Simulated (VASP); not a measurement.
# LiMgCl2 (P-4m2) in VASP: single point with PBE

Aim: the single point of LiMgCl2 with PBE.

Program: VASP 6.6.1. These are calculated values, not measurements. Logs are shortened: lines on timing, memory, paths and dates and some standing lists are left out, and cuts for length are marked.

**1. The cell of the first run**

The structure is tetragonal, space group P-4m2 (No. 115). Conventional cell: a = 4.843 Å, b = 4.843 Å, c = 4.094 Å, α = 90.00°, β = 90.00°, γ = 90.00°. Li (site symmetry -4m2) has 4 Cl at 2.61 Å within 3.4 Å. Within 3.5 Å of Mg (site symmetry -4m2) lie 4 Cl at 2.65 Å. Within 3.4 Å of Cl (site symmetry 2mm) lie 2 Li at 2.61 Å and 2 Mg at 2.65 Å. Cl (site symmetry 2mm) has 2 Li at 2.61 Å and 2 Mg at 2.65 Å within 3.4 Å.

**2. Single point, PBE**

INCAR reads:

```
PREC     = Accurate       # precision mode
ENCUT    = 520            # plane-wave cutoff, eV
EDIFF    = 1E-7           # SCF threshold, eV
ISMEAR   = 0              # smearing method
SIGMA    = 0.2            # smearing width, eV
LREAL    = False          # projectors in reciprocal space
LASPH    = True           # aspherical terms in the spheres
NELM     = 80             # most SCF steps
ALGO     = Normal         # electronic algorithm
ISIF     = 2              # what is computed and relaxed
LWAVE    = False          # write WAVECAR
LCHARG   = False          # write CHGCAR
GGA      = PE             # functional
NBANDS   = 29             # bands
```

KPOINTS reads:

```
Automatic mesh
0
Gamma
  6 4 2
```

POSCAR reads:

```
LiMgCl2
1.0
    0.0000000000      0.0000000000      4.0939730935
    4.8427317361      0.0000000000      0.0000000000
    0.0000000000      9.6854634722      0.0000000000
Li Mg Cl
2 2 4
Direct
    0.5000000000      0.5000000000      0.2500000000
    0.5000000000      0.5000000000      0.7500000000
    0.0000000000      0.0000000000      0.0000000000
    0.0000000000      0.0000000000      0.5000000000
    0.2601891064      0.0000000000      0.2500000000
    0.2601891064      0.0000000000      0.7500000000
    0.7398108936      0.5000000000      0.0000000000
    0.7398108936      0.5000000000      0.5000000000
```

Potentials or basis: VASP PAW PBE potentials, release 64 (Li_sv, Mg, Cl).

Started as:

```bash
$ cat potpaw_PBE.64/Li_sv/POTCAR potpaw_PBE.64/Mg/POTCAR potpaw_PBE.64/Cl/POTCAR > POTCAR
$ mpirun -np 1 vasp_std > vasp.out
```

OUTCAR:

```text
PREC = Accurate
   ENCUT = 520
   EDIFF = 1E-7
   ISMEAR = 0
   LREAL = False
   LASPH = True
   NELM = 80
   ISIF = 2
   GGA = PE

 ion  position               nearest neighbor table
   1  0.500  0.500  0.250-   5 2.61   7 2.61   8 2.61   5 2.61
   2  0.500  0.500  0.750-   6 2.61   7 2.61   8 2.61   6 2.61
   3  0.000  0.000  0.000-   5 2.65   6 2.65   7 2.65   7 2.65
   4  0.000  0.000  0.500-   5 2.65   6 2.65   8 2.65   8 2.65
   5  0.260  0.000  0.250-   1 2.61   1 2.61   4 2.65   3 2.65
   6  0.260  0.000  0.750-   2 2.61   2 2.61   4 2.65   3 2.65
   7  0.740  0.500  0.000-   1 2.61   2 2.61   3 2.65   3 2.65
   8  0.740  0.500  0.500-   1 2.61   2 2.61   4 2.65   4 2.65

  LATTYP: Found a simple orthorhombic cell.
 ALAT       =     4.0939730935
 B/A-ratio  =     1.1828929076
 C/A-ratio  =     2.3657858151

  Lattice vectors:

 A1 = (   0.0000000000,   0.0000000000,   4.0939730935)
 A2 = (   4.8427317361,   0.0000000000,   0.0000000000)
 A3 = (   0.0000000000,   9.6854634722,   0.0000000000)

Analysis of symmetry for initial positions (statically):
=====================================================================
 Subroutine PRICEL returns following result:

  LATTYP: Found a simple tetragonal cell.
 ALAT       =     4.8427317361
 C/A-ratio  =     0.8453850671

  Lattice vectors:

 A1 = (   4.8427317361,   0.0000000000,   0.0000000000)
 A2 = (   0.0000000000,   4.8427317361,   0.0000000000)
 A3 = (   0.0000000000,   0.0000000000,   4.0939730935)

   2 primitive cells build up your supercell.

 Routine SETGRP: Setting up the symmetry group for a
 simple orthorhombic supercell.

 Subroutine GETGRP returns: Found  4 space group operations
 (whereof  4 operations were pure point group operations)
 out of a pool of  8 trial point group operations.

The static configuration has the point symmetry C_2v.

Analysis of symmetry for dynamics (positions and initial velocities):
=====================================================================
 Subroutine PRICEL returns following result:

  LATTYP: Found a simple tetragonal cell.
 ALAT       =     4.8427317361
 C/A-ratio  =     0.8453850671

  Lattice vectors:

 A1 = (   4.8427317361,   0.0000000000,   0.0000000000)
 A2 = (   0.0000000000,   4.8427317361,   0.0000000000)
 A3 = (   0.0000000000,   0.0000000000,   4.0939730935)

   2 primitive cells build up your supercell.

 Routine SETGRP: Setting up the symmetry group for a
 simple orthorhombic supercell.

 Subroutine GETGRP returns: Found  4 space group operations
 (whereof  4 operations were pure point group operations)
 out of a pool of  8 trial point group operations.

The dynamic configuration has the point symmetry C_2v.

 Subroutine INISYM returns: Found  4 space group operations
 (whereof  4 operations are pure point group operations),
 and found     2 'primitive' translations

----------------------------------------------------------------------------------------

                                     Primitive cell

  volume of cell :      96.0121

  direct lattice vectors                    reciprocal lattice vectors
     4.842731736  0.000000000  0.000000000     0.206495023  0.000000000  0.000000000
     0.000000000  4.842731736  0.000000000     0.000000000  0.206495023  0.000000000
     0.000000000  0.000000000  4.093973093     0.000000000  0.000000000  0.244261498

  length of vectors
     4.842731736  4.842731736  4.093973093     0.206495023  0.206495023  0.244261498

  position of ions in fractional coordinates (direct lattice)
     0.500000000  0.500000000  0.500000000
     0.000000000  0.000000000  0.000000000
     0.000000000  0.500000000  0.260189106
     0.500000000  0.000000000  0.739810894

  ion indices of the primitive-cell ions
   primitive index   ion index
                 1           1
                 2           3
                 3           5
                 4           7

----------------------------------------------------------------------------------------

 KPOINTS: Automatic mesh

Automatic generation of k-mesh.
 Grid dimensions read from file:
 generate k-points for:    6    4    2

 Generating k-lattice:

  Cartesian coordinates                     Fractional coordinates (reciprocal lattice)
     0.000000000  0.000000000  0.040710250     0.166666667  0.000000000  0.000000000
     0.051623756  0.000000000  0.000000000     0.000000000  0.250000000  0.000000000
     0.000000000  0.051623756  0.000000000     0.000000000  0.000000000  0.500000000

  Length of vectors
     0.040710250  0.051623756  0.051623756

  Shift w.r.t. Gamma in fractional coordinates (k-lattice)
     0.000000000  0.000000000  0.000000000

 Subroutine IBZKPT returns following result:
 ===========================================

 Found     24 irreducible k-points:

 Following reciprocal coordinates:
            Coordinates               Weight
  0.000000  0.000000  0.000000      1.000000
  0.166667  0.000000  0.000000      2.000000
  0.333333  0.000000  0.000000      2.000000
  0.500000  0.000000  0.000000      1.000000
  0.000000  0.250000  0.000000      2.000000
  0.166667  0.250000  0.000000      4.000000
[... 16 lines left out ...]
  0.333333  0.500000  0.500000      2.000000
  0.500000  0.500000  0.500000      1.000000
   k-points           NKPTS =     24   k-points in BZ     NKDIM =     24   number of bands    NBANDS=     29
   number of dos      NEDOS =    301   number of ions     NIONS =      8
   total plane-waves  NPLWV =  77760
   dimension x,y,z NGX =    30 NGY =   36 NGZ =   72
   dimension x,y,z NGXF=    60 NGYF=   72 NGZF=  144
   ions per type =               2   2   4
   NGX,Y,Z   is equivalent  to a cutoff of  12.18, 12.36, 12.36 a.u.
   NGXF,Y,Z  is equivalent  to a cutoff of  24.36, 24.72, 24.72 a.u.
 SYSTEM =  unknown system
   PREC   = accura    normal or accurate (medium, high low for compatibility)
   ISTART =      0    job   : 0-new  1-cont  2-samecut
   ICHARG =      2    charge: 1-file 2-atom 10-const
   ISPIN  =      1    spin polarized calculation?
   LNONCOLLINEAR =      F non collinear calculations
   LSORBIT =      F    spin-orbit coupling
   LASPH  =      T    aspherical Exc in radial PAW
   ENCUT  =  520.0 eV  38.22 Ry    6.18 a.u.   7.61  9.00 18.01*2*pi/ulx,y,z
   NELM   =     80;   NELMIN=  2; NELMDL= -5     # of ELM steps
   EDIFF  = 0.1E-06   stopping-criterion for ELM
   LREAL  =      F    real-space projection
   EDIFFG = 0.1E-05   stopping-criterion for IOM
   NSW    =      0    number of steps for IOM
   IBRION =     -1    ionic relax: 0-MD 1-quasi-New 2-CG
   NFREE  =      0    steps in history (QN), initial steepest desc. (CG)
   ISIF   =      2    stress and relaxation
   ISYM   =      2    0-nonsym 1-usesym 2-fastsym
   POTIM  = 0.5000    time-step for ionic-motion
   TEBEG  =    0.0;   TEEND  =   0.0 temperature during run
   PSTRESS=    0.0 pullay stress
   NELECT =      38.0000    total number of electrons
   NUPDOWN=      -1.0000    fix difference up-down
   EMIN   =  10.00;   EMAX   =-10.00  energy-range for DOS
   EFERMI =   0.00;   METHOD = LEGACY
   ISMEAR =     0;   SIGMA  =   0.20  broadening in eV -4-tet -1-fermi 0-gaus
   EFERMI_NEDOS =   21; number of points for ismear=-14 and -15
   IALGO  =     38    algorithm
   IMIX   =      4    mixing-type and parameters
     AMIX     =   0.40;   BMIX     =  1.00
     AMIX_MAG =   1.60;   BMIX_MAG =  1.00
  volume/ion in A,a.u.               =      24.00       161.98
  Fermi-wavevector in a.u.,A,eV,Ry     =   0.954005  1.802809 12.383016  0.910126
  Thomas-Fermi vector in A             =   2.082712
   LORBIT       =      0    0 simple, 1 ext, 2 COOP (PROOUT), +10 PAW based schemes
   GGA     = PE    functional components
   LHFCALC =     F    Hartree Fock is set to
   AEXX    =    0.0000 exact exchange contribution
   IVDW    =     0    specifies the selected vdW correction
   LEPSILON=     F    determine dielectric tensor
   LRPA    =     F    only Hartree local field effects (RPA)
 non-spin polarized calculation
 Gauss-broadening in eV      SIGMA  =   0.20
  energy-cutoff  :      520.00
  volume of cell :      192.02
 maximum number of plane-waves:      5200
   NGX = 15   NGY = 19   NGZ = 37

 number of electron      37.9999993 magnetization

 Free energy of the ion-electron system (eV)
  ---------------------------------------------------
  ext. energy  EPLUGINS =         0.00000000
  ---------------------------------------------------
  free energy    TOTEN  =       -23.71792852 eV

  energy without entropy =      -23.68627994  energy(sigma->0) =      -23.70210423

 E-fermi :   4.1421     XC(G=0):  -7.8466

 val. band max:        4.1332961422   @ k =   0.0000   0.5000   0.0000
 cond. band min:       4.1864164066   @ k =   0.5000   0.0000   0.5000
 fundamental gap:      0.0531202644
 Fermi energy:         4.1421109483

 k-point     1 :       0.0000    0.0000    0.0000
  band No.  band energies     occupation
      1     -45.1259      2.00000
      2     -45.1259      2.00000
      3     -13.9778      2.00000
      4     -13.7745      2.00000
      5     -13.7506      2.00000
      6     -13.5646      2.00000
[... 21 lines left out ...]
     28       8.5756      0.00000
     29       9.2996      0.00000

 k-point     2 :       0.1667    0.0000    0.0000
  band No.  band energies     occupation
      1     -45.1259      2.00000
      2     -45.1259      2.00000
      3     -13.9341      2.00000
      4     -13.7547      2.00000
      5     -13.7321      2.00000
      6     -13.5738      2.00000
[... 21 lines left out ...]
     28       8.7103      0.00000
     29       8.7730      0.00000

 k-point     3 :       0.3333    0.0000    0.0000
  band No.  band energies     occupation
      1     -45.1259      2.00000
      2     -45.1258      2.00000
      3     -13.8243      2.00000
      4     -13.7145      2.00000
      5     -13.6945      2.00000
      6     -13.6134      2.00000
[... 638 lines left out ...]
      5     -13.6917      2.00000
      6     -13.6917      2.00000
[... 21 lines left out ...]
     28       7.1372      0.00000
     29       8.1697      0.00000

 k-point    24 :       0.5000    0.5000    0.5000
  band No.  band energies     occupation
      1     -45.1258      2.00000
      2     -45.1258      2.00000
      3     -13.6822      2.00000
      4     -13.6822      2.00000
      5     -13.6728      2.00000
      6     -13.6728      2.00000
[... 21 lines left out ...]
     28       7.4253      0.00000
     29       8.2548      0.00000

------------------------ aborting loop because EDIFF is reached ----------------------------------------

  FORCE on cell =-STRESS in cart. coord.  units (eV):
  Direction    XX          YY          ZZ          XY          YZ          ZX
  --------------------------------------------------------------------------------------
  -------------------------------------------------------------------------------------
  Total       -0.1212228     -0.1212076     -0.0545855      0.0000000      0.0000000      0.0000000
  in kB       -1.0114380     -1.0113110     -0.4554407      0.0000000      0.0000000      0.0000000
  external PRESSURE =      -0.8260632 kB  Pullay stress =       0.0000000 kB

 VOLUME and BASIS-vectors are now :
 -----------------------------------------------------------------------------
  energy-cutoff  :      520.00
  volume of cell :      192.02
      direct lattice vectors                 reciprocal lattice vectors
     0.000000000  0.000000000  4.093973093     0.000000000  0.000000000  0.244261498
     4.842731736  0.000000000  0.000000000     0.206495023  0.000000000  0.000000000
     0.000000000  9.685463472  0.000000000     0.000000000  0.103247511  0.000000000

 POSITION                                       TOTAL-FORCE (eV/Angst)
 -----------------------------------------------------------------------------------
      2.42137      2.42137      2.04699        -0.000000      0.000000      0.000003
      2.42137      7.26410      2.04699         0.000000      0.000000      0.000003
      0.00000      0.00000      0.00000        -0.000000      0.000000      0.000002
      0.00000      4.84273      0.00000        -0.000000      0.000000      0.000002
      0.00000      2.42137      1.06521        -0.000000      0.000000     -0.007515
      0.00000      7.26410      1.06521        -0.000000      0.000000     -0.007515
      2.42137      0.00000      3.02877        -0.000000     -0.000000      0.007509
      2.42137      4.84273      3.02877        -0.000000     -0.000000      0.007509
 -----------------------------------------------------------------------------------
    total drift:                                0.000000     -0.000000     -0.000025

  FREE ENERGIE OF THE ION-ELECTRON SYSTEM (eV)
  ---------------------------------------------------
  free  energy   TOTEN  =       -23.7179285155 eV

  energy  without entropy=      -23.6862799356  energy(sigma->0) =      -23.70210423
```

It took 1.7 min on 1 thread of AMD EPYC 7R13 (Zen 3), shared host; peak memory 0.29 GiB.

What came out:

```
Free energy            : -23.7179 eV
Largest force          : 0.008 eV/Å
Band gap on the k mesh : zero (bands 19 and 20 overlap by 1.83 eV)
```

Forces in eV/Å, atoms in the order of the input:
```
Li   0.000  0.000  0.000
Li   0.000  0.000  0.000
Mg   0.000  0.000  0.000
Mg   0.000  0.000  0.000
Cl   0.000  0.000 -0.008
Cl   0.000  0.000 -0.008
Cl   0.000  0.000  0.008
Cl   0.000  0.000  0.008
```

Caveat: the cutoff is under 1.25 times the usual one of these potentials, so pressure, stress and relaxed cells hold a basis-set (Pulay) error.

The gap in the log of VASP goes by the Fermi energy; the results here count the filled bands.